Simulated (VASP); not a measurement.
Li3Ga2, 5 atoms in the cell. The structure is trigonal, space group R-3m (No. 166). The conventional cell has a = 4.141 Å, b = 4.141 Å, c = 13.023 Å, α = 90.00°, β = 90.00°, γ = 120.00°. Within 3.3 Å of Li (site symmetry 3m) lie 7 Li at 2.51 to 3.01 Å and 7 Ga at 2.52 to 2.94 Å. Within 3.4 Å of Li (site symmetry -3m) lie 6 Li at 2.56 Å and 8 Ga at 2.62 to 2.95 Å. Within 3.3 Å of Ga (site symmetry 3m) lie 11 Li at 2.52 to 2.95 Å and 3 Ga at 2.55 Å. 

```yaml
Program: VASP 6.6.1
Task: relaxation of shape and atoms at fixed volume
Functional: PBEsol
Potentials_or_basis: VASP PAW PBE potentials, release 64 (Li_sv, Ga_d)
Cutoff: 750 eV
k_mesh: 12 × 12 × 12
Occupations: gaussian, width 0.1 eV
Spin: no spin polarisation
Dipole_correction: no
Further_INCAR_settings: ALGO = Normal; EDIFF = 1e-07; IBRION = 2; EDIFFG = -0.01; NSW = 50; ISIF = 4
```

Potentials or basis: VASP PAW PBE potentials, release 64 (Li_sv, Ga_d).

Launch:

```sh
$ cat potpaw_PBE.64/Li_sv/POTCAR potpaw_PBE.64/Ga_d/POTCAR > POTCAR
$ mpirun -np 1 vasp_std > vasp.out
```

Hardware: 1 thread of Intel(R) Xeon(R) Platinum 8488C (Sapphire Rapids), on a shared host.

**Question.** Estimate the wall time of this run.

**Answer.** Wall time 14 min on 1 thread of Intel(R) Xeon(R) Platinum 8488C (Sapphire Rapids) (shared host), peak memory 0.6 GiB. Counts: scf iterations 26, k points 189, ion steps 3.
